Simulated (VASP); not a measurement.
# Sn3PbS4 (P1) in VASP: further runs

The runs below take Sn3PbS4 through single point, with PBE.

Everything below comes from runs of VASP 6.6.1. Logs are shortened: lines on timing, memory, paths and dates and some standing lists are left out, and cuts for length are marked.

## (1) The cell of the first run

The typed cell holds 8 atoms: a = 5.956 Å, b = 6.172 Å, c = 5.995 Å, α = 78.22°, β = 90.77°, γ = 77.98°.

## (2) Single point, PBE

Contents of INCAR:

```
SYSTEM = Sn3PbS4
ALGO = Normal
EDIFF = 1E-7
ENCUT = 520
GGA = PE
ISIF = 2
ISMEAR = 0
LASPH = .True.
LCHARG = .False.
LREAL = .False.
LWAVE = .False.
NBANDS = 50
NELM = 60
PREC = Accurate
SIGMA = 0.2
```

Contents of KPOINTS:

```
k-points
0
Gamma
  4 4 4
  0 0 0
```

Contents of POSCAR:

```
Sn3PbS4
1.0
    5.9224158472      0.6290761277     -0.0742675339
    0.6519637872      6.1040897741      0.6367146506
   -0.0721016915      0.6232079371      5.9622585817
Sn Pb S
3 1 4
Direct
    0.0316916443      0.5102857014      0.5195203754
    0.5212991597      0.5011580072      0.0747618463
    0.4285802057     -0.0084069308      0.4765021333
   -0.0611956595      0.0146165492     -0.0427957205
    0.4648982637     -0.0609165883     -0.0714612999
   -0.0168875052     -0.0543149294      0.4666416361
    0.5675246495      0.5543366432      0.5063549116
    0.0640892417      0.5432415476      0.0704761177
```

Potentials or basis: VASP PAW PBE potentials, release 64 (Sn_d, Pb_d, S).

Started as:

```bash
> cat potpaw_PBE.64/Sn_d/POTCAR potpaw_PBE.64/Pb_d/POTCAR potpaw_PBE.64/S/POTCAR > POTCAR
> mpirun -np 1 vasp_std > vasp.out
```

OUTCAR:

```text
SYSTEM = Sn3PbS4
   EDIFF = 1E-7
   ENCUT = 520
   GGA = PE
   ISIF = 2
   ISMEAR = 0
   LASPH = .True.
   LREAL = .False.
   NELM = 60
   PREC = Accurate

 ion  position               nearest neighbor table
   1  0.032  0.510  0.520-   6 2.59   8 2.67   7 2.72   7 3.26   3 3.62   4 3.74
   2  0.521  0.501  0.075-   5 2.61   8 2.68   7 2.69   4 3.67   3 3.70
   3  0.429  0.992  0.477-   7 2.62   5 2.66   6 2.73   6 3.26   1 3.62   2 3.70
   4  0.939  0.015  0.957-   8 2.79   5 2.96   6 3.00   6 3.06   5 3.08   2 3.67   1 3.74
   5  0.465  0.939  0.929-   2 2.61   3 2.66   4 2.96   4 3.08
   6  0.983  0.946  0.467-   1 2.59   3 2.73   4 3.00   4 3.06   3 3.26
   7  0.568  0.554  0.506-   3 2.62   2 2.69   1 2.72   1 3.26
   8  0.064  0.543  0.070-   1 2.67   2 2.68   4 2.79

  LATTYP: Found a triclinic cell.
 ALAT       =     7.6763112685
 B/A-ratio  =     0.8039981389
 C/A-ratio  =     1.1082518854
 COS(alpha) =     0.0019138018
 COS(beta)  =     0.5592314015
 COS(gamma) =     0.6445643439

  Lattice vectors:

 A1 = (   0.7240654787,   5.4808818370,  -5.3255439311)
 A2 = (   0.6519637872,   6.1040897741,   0.6367146506)
 A3 = (   5.9945175387,   0.0058681906,  -6.0365261156)

Analysis of symmetry for initial positions (statically):
=====================================================================
 Subroutine PRICEL returns:
 Original cell was already a primitive cell.

 Routine SETGRP: Setting up the symmetry group for a
 triclinic supercell.

 Subroutine GETGRP returns: Found  1 space group operations
 (whereof  1 operations were pure point group operations)
 out of a pool of  2 trial point group operations.

The static configuration has the point symmetry C_1 .

Analysis of symmetry for dynamics (positions and initial velocities):
=====================================================================
 Subroutine PRICEL returns:
 Original cell was already a primitive cell.

 Routine SETGRP: Setting up the symmetry group for a
 triclinic supercell.

 Subroutine GETGRP returns: Found  1 space group operations
 (whereof  1 operations were pure point group operations)
 out of a pool of  2 trial point group operations.

The dynamic configuration has the point symmetry C_1 .

 Subroutine INISYM returns: Found  1 space group operations
 (whereof  1 operations are pure point group operations),
 and found     1 'primitive' translations

----------------------------------------------------------------------------------------

                                     Primitive cell

  volume of cell :     210.6542

  direct lattice vectors                    reciprocal lattice vectors
     5.922415847  0.629076128 -0.074267534     0.170883605 -0.018670808  0.004018073
     0.651963787  6.104089774  0.636714651    -0.018024791  0.167599854 -0.017736429
    -0.072101691  0.623207937  5.962258582     0.004053456 -0.018130699  0.169665814

  length of vectors
     5.956195254  6.171739973  5.995174241     0.171947523  0.169496859  0.170679938

  position of ions in fractional coordinates (direct lattice)
     0.031691644  0.510285701  0.519520375
     0.521299160  0.501158007  0.074761846
     0.428580206  0.991593069  0.476502133
     0.938804340  0.014616549  0.957204279
     0.464898264  0.939083412  0.928538700
     0.983112495  0.945685071  0.466641636
     0.567524650  0.554336643  0.506354912
     0.064089242  0.543241548  0.070476118

  ion indices of the primitive-cell ions
   primitive index   ion index
                 1           1
                 2           2
                 3           3
                 4           4
                 5           5
                 6           6
                 7           7
                 8           8

----------------------------------------------------------------------------------------

 KPOINTS: k-points

Automatic generation of k-mesh.
 Grid dimensions read from file:
 generate k-points for:    4    4    4

 Generating k-lattice:

  Cartesian coordinates                     Fractional coordinates (reciprocal lattice)
     0.042720901 -0.004667702  0.001004518     0.250000000  0.000000000 -0.000000000
    -0.004506198  0.041899964 -0.004434107     0.000000000  0.250000000  0.000000000
     0.001013364 -0.004532675  0.042416454     0.000000000  0.000000000  0.250000000

  Length of vectors
     0.042986881  0.042374215  0.042669985

  Shift w.r.t. Gamma in fractional coordinates (k-lattice)
     0.000000000  0.000000000  0.000000000

 Subroutine IBZKPT returns following result:
 ===========================================

 Found     36 irreducible k-points:

 Following reciprocal coordinates:
            Coordinates               Weight
  0.000000  0.000000  0.000000      1.000000
  0.250000 -0.000000 -0.000000      2.000000
  0.500000 -0.000000 -0.000000      1.000000
  0.000000  0.250000  0.000000      2.000000
  0.250000  0.250000  0.000000      2.000000
  0.500000  0.250000  0.000000      2.000000
[... 16 lines left out ...]
  0.000000 -0.250000  0.250000      2.000000
  0.250000 -0.250000  0.250000      2.000000
 [... further k-points ...]
   k-points           NKPTS =     36   k-points in BZ     NKDIM =     36   number of bands    NBANDS=     50
   number of dos      NEDOS =    301   number of ions     NIONS =      8
   total plane-waves  NPLWV = 110592
   dimension x,y,z NGX =    48 NGY =   48 NGZ =   48
   dimension x,y,z NGXF=    96 NGYF=   96 NGZF=   96
   ions per type =               3   1   4
   NGX,Y,Z   is equivalent  to a cutoff of  13.40, 12.93, 13.31 a.u.
   NGXF,Y,Z  is equivalent  to a cutoff of  26.79, 25.86, 26.62 a.u.
 SYSTEM =  Sn3PbS4
   PREC   = accura    normal or accurate (medium, high low for compatibility)
   ISTART =      0    job   : 0-new  1-cont  2-samecut
   ICHARG =      2    charge: 1-file 2-atom 10-const
   ISPIN  =      1    spin polarized calculation?
   LNONCOLLINEAR =      F non collinear calculations
   LSORBIT =      F    spin-orbit coupling
   LASPH  =      T    aspherical Exc in radial PAW
   ENCUT  =  520.0 eV  38.22 Ry    6.18 a.u.  11.07 11.48 11.15*2*pi/ulx,y,z
   NELM   =     60;   NELMIN=  2; NELMDL= -5     # of ELM steps
   EDIFF  = 0.1E-06   stopping-criterion for ELM
   LREAL  =      F    real-space projection
   EDIFFG = 0.1E-05   stopping-criterion for IOM
   NSW    =      0    number of steps for IOM
   IBRION =     -1    ionic relax: 0-MD 1-quasi-New 2-CG
   NFREE  =      0    steps in history (QN), initial steepest desc. (CG)
   ISIF   =      2    stress and relaxation
   ISYM   =      2    0-nonsym 1-usesym 2-fastsym
   POTIM  = 0.5000    time-step for ionic-motion
   TEBEG  =    0.0;   TEEND  =   0.0 temperature during run
   PSTRESS=    0.0 pullay stress
   NELECT =      80.0000    total number of electrons
   NUPDOWN=      -1.0000    fix difference up-down
   EMIN   =  10.00;   EMAX   =-10.00  energy-range for DOS
   EFERMI =   0.00;   METHOD = LEGACY
   ISMEAR =     0;   SIGMA  =   0.20  broadening in eV -4-tet -1-fermi 0-gaus
   EFERMI_NEDOS =   21; number of points for ismear=-14 and -15
   IALGO  =     38    algorithm
   IMIX   =      4    mixing-type and parameters
     AMIX     =   0.40;   BMIX     =  1.00
     AMIX_MAG =   1.60;   BMIX_MAG =  1.00
  volume/ion in A,a.u.               =      26.33       177.70
  Fermi-wavevector in a.u.,A,eV,Ry     =   1.185536  2.240338 19.122930  1.405496
  Thomas-Fermi vector in A             =   2.321728
   LORBIT       =      0    0 simple, 1 ext, 2 COOP (PROOUT), +10 PAW based schemes
   GGA     = PE    functional components
   LHFCALC =     F    Hartree Fock is set to
   AEXX    =    0.0000 exact exchange contribution
   IVDW    =     0    specifies the selected vdW correction
   LEPSILON=     F    determine dielectric tensor
   LRPA    =     F    only Hartree local field effects (RPA)
 non-spin polarized calculation
 Gauss-broadening in eV      SIGMA  =   0.20
  energy-cutoff  :      520.00
  volume of cell :      210.65
 maximum number of plane-waves:      5698
 NGX is ok and might be reduce to    48

 number of electron      79.9999994 magnetization

 Free energy of the ion-electron system (eV)
  ---------------------------------------------------
  ext. energy  EPLUGINS =         0.00000000
  ---------------------------------------------------
  free energy    TOTEN  =       -35.30493880 eV

  energy without entropy =      -35.30493381  energy(sigma->0) =      -35.30493630

 E-fermi :   5.5321     XC(G=0):  -9.4706

 val. band max:        4.9858000067   @ k =   0.5000   0.5000   0.5000
 cond. band min:       6.0461587941   @ k =   0.0000   0.5000   0.0000
 fundamental gap:      1.0603587874
 Fermi energy:         5.5321032034

 k-point     1 :       0.0000    0.0000    0.0000
  band No.  band energies     occupation
      1     -15.9065      2.00000
      2     -15.8948      2.00000
      3     -15.8895      2.00000
      4     -15.8794      2.00000
      5     -15.8643      2.00000
      6     -15.8632      2.00000
[... 42 lines left out ...]
     49      10.3645      0.00000
     50      10.7214      0.00000

 k-point     2 :       0.2500   -0.0000   -0.0000
  band No.  band energies     occupation
      1     -15.9033      2.00000
      2     -15.8931      2.00000
      3     -15.8864      2.00000
      4     -15.8795      2.00000
      5     -15.8663      2.00000
      6     -15.8612      2.00000
[... 42 lines left out ...]
     49      10.0928      0.00000
     50      10.3463      0.00000

 k-point     3 :       0.5000   -0.0000   -0.0000
  band No.  band energies     occupation
      1     -15.8996      2.00000
      2     -15.8913      2.00000
      3     -15.8829      2.00000
      4     -15.8805      2.00000
      5     -15.8681      2.00000
      6     -15.8594      2.00000
[... 42 lines left out ...]
     49       9.9944      0.00000
     50      10.1690      0.00000

 k-point     4 :       0.0000    0.2500    0.0000
  band No.  band energies     occupation
      1     -15.9067      2.00000
      2     -15.8932      2.00000
      3     -15.8874      2.00000
      4     -15.8809      2.00000
      5     -15.8642      2.00000
      6     -15.8608      2.00000
[... 999 lines left out ...]
 k-point    23 :       0.0000   -0.2500    0.2500
  band No.  band energies     occupation
      1     -15.9049      2.00000
      2     -15.8925      2.00000
      3     -15.8866      2.00000
      4     -15.8803      2.00000
      5     -15.8648      2.00000
      6     -15.8590      2.00000
[... 42 lines left out ...]
     49      10.1852      0.00000
     50      10.5604      0.00000

 k-point    24 :       0.2500   -0.2500    0.2500
  band No.  band energies     occupation
      1     -15.9018      2.00000
      2     -15.8912      2.00000
      3     -15.8840      2.00000
      4     -15.8802      2.00000
      5     -15.8662      2.00000
      6     -15.8585      2.00000
[... 42 lines left out ...]
     49       9.7365      0.00000
     50      10.3299      0.00000

 [... further k-points ...]

------------------------ aborting loop because EDIFF is reached ----------------------------------------

  FORCE on cell =-STRESS in cart. coord.  units (eV):
  Direction    XX          YY          ZZ          XY          YZ          ZX
  --------------------------------------------------------------------------------------
  -------------------------------------------------------------------------------------
  Total       -0.2733964     -0.1335276     -0.1312453      0.0308421      0.0363364      0.0271004
  in kB       -2.0793770     -1.0155736     -0.9982149      0.2345765      0.2763647      0.2061180
  external PRESSURE =      -1.3643885 kB  Pullay stress =       0.0000000 kB

 VOLUME and BASIS-vectors are now :
 -----------------------------------------------------------------------------
  energy-cutoff  :      520.00
  volume of cell :      210.65
      direct lattice vectors                 reciprocal lattice vectors
     5.922415847  0.629076128 -0.074267534     0.170883605 -0.018670808  0.004018073
     0.651963787  6.104089774  0.636714651    -0.018024791  0.167599854 -0.017736429
    -0.072101691  0.623207937  5.962258582     0.004053456 -0.018130699  0.169665814

 POSITION                                       TOTAL-FORCE (eV/Angst)
 -----------------------------------------------------------------------------------
      0.48292      3.45854      3.42007         0.007253      0.010644     -0.004772
      3.40870      3.43364      0.72613        -0.016117      0.019883      0.004065
      3.15036      6.61934      3.44056        -0.000070     -0.013286      0.004336
      5.50050      1.27634      5.64668         0.002036     -0.021782     -0.003919
      3.29862      6.60338      6.09959        -0.004213     -0.013795      0.000600
      6.40531      6.68181      3.31136         0.001140      0.013961      0.004270
      3.68602      4.05630      3.32982        -0.001427     -0.006237     -0.002315
      0.72866      3.40023      0.76133         0.011398      0.010612     -0.002265
 -----------------------------------------------------------------------------------
    total drift:                               -0.000411      0.000482     -0.000348

  FREE ENERGIE OF THE ION-ELECTRON SYSTEM (eV)
  ---------------------------------------------------
  free  energy   TOTEN  =       -35.3049387970 eV

  energy  without entropy=      -35.3049338121  energy(sigma->0) =      -35.30493630
```

Wall time 3.3 min (1 thread of AMD EPYC 9R45 (Zen 5), shared host); peak memory 0.48 GiB.

Results:

```
Free energy            : -35.3049 eV
Pressure               : -0.1 GPa
Largest force          : 0.026 eV/Å
Band gap on the k mesh : 1.06 eV (least direct gap 1.28 eV)
```

Forces in eV/Å, atoms in the order of the input:
```
Sn   0.007  0.011 -0.005
Sn  -0.016  0.020  0.004
Sn   0.000 -0.013  0.004
Pb   0.002 -0.022 -0.004
S   -0.004 -0.014  0.001
S    0.001  0.014  0.004
S   -0.001 -0.006 -0.002
S    0.011  0.011 -0.002
```

Stress tensor (GPa, compression positive):
```
-0.21  0.02  0.02
 0.02 -0.10  0.03
 0.02  0.03 -0.10
```

Levels at points of the mesh, in eV from the valence-band top:
```tsv
k point	band 36	band 37	band 38	band 39	band 40	band 41	band 42	band 43	band 44	band 45
(0.00, 0.00, 0.00)	-2.03	-1.77	-1.48	-1.15	-0.32	2.97	3.29	3.74	4.24	4.54
(0.50, 0.00, 0.00)	-1.59	-1.34	-1.01	-0.53	-0.29	2.22	2.35	2.81	3.07	3.49
(0.00, 0.50, 0.00)	-1.84	-1.38	-1.19	-0.97	-0.22	1.06	2.84	3.07	3.72	3.84
(0.50, 0.50, 0.00)	-1.36	-1.22	-0.91	-0.34	-0.14	1.73	1.83	2.63	2.95	3.01
(0.00, 0.00, 0.50)	-1.56	-1.17	-1.00	-0.44	-0.19	1.81	2.35	3.06	3.45	3.60
(0.50, 0.00, 0.50)	-1.38	-0.89	-0.53	-0.23	-0.03	1.63	1.72	2.07	2.08	2.33
(0.00, 0.50, 0.50)	-1.39	-1.14	-0.69	-0.48	-0.10	1.66	1.86	2.41	2.95	3.21
(0.50, 0.50, 0.50)	-1.38	-1.13	-0.49	-0.36	0.00	1.81	1.89	1.99	2.25	2.49
```

Caveat: spin-orbit coupling is left out, which moves the levels of the heavy elements. A k mesh can miss the band edges.

(Part 1 of 2 ends here.)
